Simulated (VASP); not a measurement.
# AlAs (F-43m) in VASP: further runs

AlAs is run at these levels: BLYP+D4, SVWN5; tasks: single point.

Program: VASP 6.6.1. These are calculated values, not measurements. Logs are shortened: lines on timing, memory, paths and dates and some standing lists are left out, and cuts for length are marked.

**1. The cell of the first run**

Symmetry: F-43m, No. 216, cubic system. The conventional cell has a = 5.623 Å, b = 5.623 Å, c = 5.623 Å, α = 90.00°, β = 90.00°, γ = 90.00°. Within 3.2 Å of As (site symmetry -43m) lie 4 Al at 2.43 Å. Within 3.2 Å of Al (site symmetry -43m) lie 4 As at 2.43 Å.

**2. Single point, BLYP+D4**

INCAR

```
PREC     = Accurate       # precision mode
ENCUT    = 500            # plane-wave cutoff, eV
EDIFF    = 1E-6           # SCF threshold, eV
ISMEAR   = -1             # smearing method
SIGMA    = 0.05           # smearing width, eV
LREAL    = False          # projectors in reciprocal space
LASPH    = True           # aspherical terms in the spheres
NELM     = 120            # most SCF steps
ALGO     = Normal         # electronic algorithm
ISIF     = 2              # what is computed and relaxed
LWAVE    = False          # write WAVECAR
LCHARG   = False          # write CHGCAR
GGA      = B5             # functional
ALDAX    = 1.0          
AGGAX    = 1.0          
AGGAC    = 1.0          
ALDAC    = 0.0          
IVDW     = 13             # dispersion correction
VDW_S6   = 1.0          
VDW_S8   = 2.34076671   
VDW_A1   = 0.44488865   
VDW_A2   = 4.0933009    
NBANDS   = 11             # bands
GGA_COMPAT= False
```

KPOINTS

```
Automatic mesh
0
Gamma
  8 8 8
```

POSCAR

```
AlAs
1.0
    0.0000000000      2.8114034545      2.8114034545
    2.8114034545      0.0000000000      2.8114034545
    2.8114034545      2.8114034545      0.0000000000
As Al
1 1
Direct
    0.7500000000      0.7500000000      0.7500000000
    0.0000000000      0.0000000000      0.0000000000
```

Potentials or basis: VASP PAW PBE potentials, release 64 (As, Al).

Launch:

```bash
> cat potpaw_PBE.64/As/POTCAR potpaw_PBE.64/Al/POTCAR > POTCAR
> mpirun -np 1 vasp_std > vasp.out
```

OUTCAR:

```text
PREC = Accurate
   ENCUT = 500
   EDIFF = 1E-6
   ISMEAR = -1
   LREAL = False
   LASPH = True
   NELM = 120
   ISIF = 2
   GGA = B5
   IVDW = 13

 ion  position               nearest neighbor table
   1  0.750  0.750  0.750-   2 2.43   2 2.43   2 2.43   2 2.43
   2  0.000  0.000  0.000-   1 2.43   1 2.43   1 2.43   1 2.43

  LATTYP: Found a face centered cubic cell.
 ALAT       =     5.6228069090

  Lattice vectors:

 A1 = (   0.0000000000,   2.8114034545,   2.8114034545)
 A2 = (   2.8114034545,   0.0000000000,   2.8114034545)
 A3 = (   2.8114034545,   2.8114034545,   0.0000000000)

Analysis of symmetry for initial positions (statically):
=====================================================================
 Subroutine PRICEL returns:
 Original cell was already a primitive cell.

 Routine SETGRP: Setting up the symmetry group for a
 face centered cubic supercell.

 Subroutine GETGRP returns: Found 24 space group operations
 (whereof 24 operations were pure point group operations)
 out of a pool of 48 trial point group operations.

The static configuration has the point symmetry T_d .

Analysis of symmetry for dynamics (positions and initial velocities):
=====================================================================
 Subroutine PRICEL returns:
 Original cell was already a primitive cell.

 Routine SETGRP: Setting up the symmetry group for a
 face centered cubic supercell.

 Subroutine GETGRP returns: Found 24 space group operations
 (whereof 24 operations were pure point group operations)
 out of a pool of 48 trial point group operations.

The dynamic configuration has the point symmetry T_d .

 Subroutine INISYM returns: Found 24 space group operations
 (whereof 24 operations are pure point group operations),
 and found     1 'primitive' translations

----------------------------------------------------------------------------------------

                                     Primitive cell

  volume of cell :      44.4426

  direct lattice vectors                    reciprocal lattice vectors
     0.000000000  2.811403455  2.811403455    -0.177847117  0.177847117  0.177847117
     2.811403455  0.000000000  2.811403455     0.177847117 -0.177847117  0.177847117
     2.811403455  2.811403455  0.000000000     0.177847117  0.177847117 -0.177847117

  length of vectors
     3.975924895  3.975924895  3.975924895     0.308040243  0.308040243  0.308040243

  position of ions in fractional coordinates (direct lattice)
     0.750000000  0.750000000  0.750000000
     0.000000000  0.000000000  0.000000000

  ion indices of the primitive-cell ions
   primitive index   ion index
                 1           1
                 2           2

----------------------------------------------------------------------------------------

 KPOINTS: Automatic mesh

Automatic generation of k-mesh.
 Grid dimensions read from file:
 generate k-points for:    8    8    8

 Generating k-lattice:

  Cartesian coordinates                     Fractional coordinates (reciprocal lattice)
    -0.022230890  0.022230890  0.022230890     0.125000000  0.000000000  0.000000000
     0.022230890 -0.022230890  0.022230890     0.000000000  0.125000000  0.000000000
     0.022230890  0.022230890 -0.022230890     0.000000000  0.000000000  0.125000000

  Length of vectors
     0.038505030  0.038505030  0.038505030

  Shift w.r.t. Gamma in fractional coordinates (k-lattice)
     0.000000000  0.000000000  0.000000000

 Subroutine IBZKPT returns following result:
 ===========================================

 Found     29 irreducible k-points:

 Following reciprocal coordinates:
            Coordinates               Weight
  0.000000  0.000000  0.000000      1.000000
  0.125000  0.000000  0.000000      8.000000
  0.250000  0.000000  0.000000      8.000000
  0.375000  0.000000  0.000000      8.000000
  0.500000  0.000000  0.000000      4.000000
  0.125000  0.125000  0.000000      6.000000
[... 16 lines left out ...]
  0.500000  0.250000  0.125000     48.000000
 -0.375000  0.250000  0.125000     24.000000
 [... further k-points ...]
   k-points           NKPTS =     29   k-points in BZ     NKDIM =     29   number of bands    NBANDS=     11
   number of dos      NEDOS =    301   number of ions     NIONS =      2
   total plane-waves  NPLWV =  27000
   dimension x,y,z NGX =    30 NGY =   30 NGZ =   30
   dimension x,y,z NGXF=    60 NGYF=   60 NGZF=   60
   ions per type =               1   1
   NGX,Y,Z   is equivalent  to a cutoff of  12.54, 12.54, 12.54 a.u.
   NGXF,Y,Z  is equivalent  to a cutoff of  25.09, 25.09, 25.09 a.u.
 SYSTEM =  unknown system
   PREC   = accura    normal or accurate (medium, high low for compatibility)
   ISTART =      0    job   : 0-new  1-cont  2-samecut
   ICHARG =      2    charge: 1-file 2-atom 10-const
   ISPIN  =      1    spin polarized calculation?
   LNONCOLLINEAR =      F non collinear calculations
   LSORBIT =      F    spin-orbit coupling
   LASPH  =      T    aspherical Exc in radial PAW
   ENCUT  =  500.0 eV  36.75 Ry    6.06 a.u.   7.25  7.25  7.25*2*pi/ulx,y,z
   NELM   =    120;   NELMIN=  2; NELMDL= -5     # of ELM steps
   EDIFF  = 0.1E-05   stopping-criterion for ELM
   LREAL  =      F    real-space projection
   EDIFFG = 0.1E-04   stopping-criterion for IOM
   NSW    =      0    number of steps for IOM
   IBRION =     -1    ionic relax: 0-MD 1-quasi-New 2-CG
   NFREE  =      0    steps in history (QN), initial steepest desc. (CG)
   ISIF   =      2    stress and relaxation
   ISYM   =      2    0-nonsym 1-usesym 2-fastsym
   POTIM  = 0.5000    time-step for ionic-motion
   TEBEG  =    0.0;   TEEND  =   0.0 temperature during run
   PSTRESS=    0.0 pullay stress
   NELECT =       8.0000    total number of electrons
   NUPDOWN=      -1.0000    fix difference up-down
   EMIN   =  10.00;   EMAX   =-10.00  energy-range for DOS
   EFERMI =   0.00;   METHOD = LEGACY
   ISMEAR =    -1;   SIGMA  =   0.05  broadening in eV -4-tet -1-fermi 0-gaus
   EFERMI_NEDOS =   21; number of points for ismear=-14 and -15
   IALGO  =     38    algorithm
   IMIX   =      4    mixing-type and parameters
     AMIX     =   0.40;   BMIX     =  1.00
     AMIX_MAG =   1.60;   BMIX_MAG =  1.00
  volume/ion in A,a.u.               =      22.22       149.96
  Fermi-wavevector in a.u.,A,eV,Ry     =   0.924354  1.746776 11.625230  0.854430
  Thomas-Fermi vector in A             =   2.050091
   LORBIT       =      0    0 simple, 1 ext, 2 COOP (PROOUT), +10 PAW based schemes
   GGA     = B5    functional components
   LHFCALC =     F    Hartree Fock is set to
   AEXX    =    0.0000 exact exchange contribution
   IVDW    =    13    specifies the selected vdW correction
   LEPSILON=     F    determine dielectric tensor
   LRPA    =     F    only Hartree local field effects (RPA)
 non-spin polarized calculation
  energy-cutoff  :      500.00
  volume of cell :       44.44
 maximum number of plane-waves:      1158
 NGX is ok and might be reduce to    30
   NGX = 15   NGY = 15   NGZ = 15

 number of electron       8.0000001 magnetization

 Free energy of the ion-electron system (eV)
  ---------------------------------------------------
  ext. energy  EPLUGINS =         0.00000000
  ---------------------------------------------------
  free energy    TOTEN  =        -8.06710990 eV

  energy without entropy =       -8.06710990  energy(sigma->0) =       -8.06710990

 E-fermi :   5.3118     XC(G=0):  -8.4977

 val. band max:        4.4765456234   @ k =   0.0000   0.0000   0.0000
 cond. band min:       6.1332610364   @ k =   0.5000   0.5000   0.0000
 fundamental gap:      1.6567154130
 Fermi energy:         5.3118201977

 k-point     1 :       0.0000    0.0000    0.0000
  band No.  band energies     occupation
      1      -7.4767      2.00000
      2       4.4765      2.00000
      3       4.4765      2.00000
      4       4.4765      2.00000
      5       6.7571      0.00000
      6       8.8905      0.00000
      7       8.8905      0.00000
      8       8.8905      0.00000
      9      13.6595      0.00000
     10      13.6749      0.00000
     11      13.6749      0.00000

 k-point     2 :       0.1250    0.0000    0.0000
  band No.  band energies     occupation
      1      -7.3222      2.00000
      2       3.0760      2.00000
      3       4.3159      2.00000
      4       4.3159      2.00000
      5       7.4614      0.00000
      6       9.1740      0.00000
      7       9.1740      0.00000
      8       9.3279      0.00000
      9      13.0897      0.00000
     10      13.0897      0.00000
     11      14.3755      0.00000

 k-point     3 :       0.2500    0.0000    0.0000
  band No.  band energies     occupation
      1      -6.8934      2.00000
      2       1.1060      2.00000
      3       3.9973      2.00000
      4       3.9973      2.00000
      5       7.2591      0.00000
      6       9.5265      0.00000
      7       9.5265      0.00000
      8      11.1510      0.00000
      9      12.9891      0.00000
     10      12.9891      0.00000
     11      14.2218      0.00000

 k-point     4 :       0.3750    0.0000    0.0000
  band No.  band energies     occupation
      1      -6.3391      2.00000
      2      -0.4572      2.00000
      3       3.7416      2.00000
      4       3.7416      2.00000
      5       6.9086      0.00000
      6       9.4257      0.00000
      7       9.4257      0.00000
      8      12.5229      0.00000
      9      14.2911      0.00000
     10      14.2911      0.00000
     11      14.5126      0.00000

 k-point     5 :       0.5000    0.0000    0.0000
  band No.  band energies     occupation
      1      -6.0430      2.00000
      2      -1.0992      2.00000
      3       3.6484      2.00000
      4       3.6484      2.00000
      5       6.7770      0.00000
      6       9.3130      0.00000
      7       9.3130      0.00000
      8      12.5900      0.00000
      9      15.9895      0.00000
     10      16.2701      0.00000
     11      16.2701      0.00000
[... 211 lines left out ...]
 k-point    21 :       0.5000    0.5000    0.0000
  band No.  band energies     occupation
      1      -5.4835      2.00000
      2      -0.9807      2.00000
      3       2.3033      2.00000
      4       2.3033      2.00000
      5       6.1333      0.00000
      6       6.9103      0.00000
      7      15.0280      0.00000
      8      15.0280      0.00000
      9      16.5584      0.00000
     10      17.2115      0.00000
     11      17.2115      0.00000

 k-point    22 :       0.3750    0.2500    0.1250
  band No.  band energies     occupation
      1      -6.5344      2.00000
      2       0.7191      2.00000
      3       2.5342      2.00000
      4       3.5043      2.00000
      5       8.2319      0.00000
      6       8.9191      0.00000
      7       9.9706      0.00000
      8      11.1618      0.00000
      9      12.8722      0.00000
     10      15.1631      0.00000
     11      16.8084      0.00000

 k-point    23 :       0.5000    0.2500    0.1250
  band No.  band energies     occupation
      1      -6.0349      2.00000
      2      -0.3090      2.00000
      3       1.9508      2.00000
      4       3.1246      2.00000
      5       8.3213      0.00000
      6       9.1189      0.00000
      7      10.4478      0.00000
      8      11.5207      0.00000
      9      14.0584      0.00000
     10      15.2747      0.00000
     11      16.9885      0.00000

 k-point    24 :      -0.3750    0.2500    0.1250
  band No.  band energies     occupation
      1      -5.7767      2.00000
      2      -0.7955      2.00000
      3       1.8001      2.00000
      4       2.9419      2.00000
      5       8.3038      0.00000
      6       8.9153      0.00000
      7      11.3198      0.00000
      8      12.3374      0.00000
      9      13.0476      0.00000
     10      15.7737      0.00000
     11      17.0756      0.00000

 [... further k-points ...]

------------------------ aborting loop because EDIFF is reached ----------------------------------------

  DFT-D4 for vdW energy calculation

  Edisp (eV):   -1.30756

  FORCE on cell =-STRESS in cart. coord.  units (eV):
  Direction    XX          YY          ZZ          XY          YZ          ZX
  --------------------------------------------------------------------------------------
  -------------------------------------------------------------------------------------
  Total       0.54796     0.54796     0.54796     0.00000    -0.00000     0.00000
  in kB      19.75410    19.75410    19.75410     0.00000    -0.00000     0.00000
  external pressure =       19.75 kB  Pullay stress =        0.00 kB

 VOLUME and BASIS-vectors are now :
 -----------------------------------------------------------------------------
  energy-cutoff  :      500.00
  volume of cell :       44.44
      direct lattice vectors                 reciprocal lattice vectors
     0.000000000  2.811403455  2.811403455    -0.177847117  0.177847117  0.177847117
     2.811403455  0.000000000  2.811403455     0.177847117 -0.177847117  0.177847117
     2.811403455  2.811403455  0.000000000     0.177847117  0.177847117 -0.177847117

 POSITION                                       TOTAL-FORCE (eV/Angst)
 -----------------------------------------------------------------------------------
      4.21711      4.21711      4.21711         0.000000      0.000000      0.000000
      0.00000      0.00000      0.00000        -0.000000     -0.000000     -0.000000
 -----------------------------------------------------------------------------------
    total drift:                               -0.000000     -0.000000     -0.000000

  FREE ENERGIE OF THE ION-ELECTRON SYSTEM (eV)
  ---------------------------------------------------
  free  energy   TOTEN  =        -9.3746692739 eV

  energy  without entropy=       -9.3746692723  energy(sigma->0) =       -9.37466927
```

Run time: 35 s. Hardware: 1 thread of Intel Xeon 8259CL, shared host; peak memory 0.17 GiB.

What came out:

| Property | Result |
| --- | --- |
| Free energy | -9.3747 eV |
| Pressure | 2.0 GPa |
| Band gap on the k mesh | 1.66 eV (least direct gap 2.28 eV) |
| Dispersion energy per atom | -0.654 eV |

Levels at points of the mesh, in eV from the valence-band top:
```
           k point  band 1  band 2  band 3  band 4  band 5  band 6  band 7  band 8  band 9
(0.00, 0.00, 0.00)  -11.95    0.00    0.00    0.00    2.28    4.41    4.41    4.41    9.18
(0.50, 0.00, 0.00)  -10.52   -5.58   -0.83   -0.83    2.30    4.84    4.84    8.11   11.51
(0.50, 0.50, 0.00)   -9.96   -5.46   -2.17   -2.17    1.66    2.43   10.55   10.55   12.08
```

Caveat: the PAW data sets were made with another functional, which shifts forces and pressure a little. As with any semilocal functional, this BLYP gap is likely too small.

(Continued in part 2 of 2.)
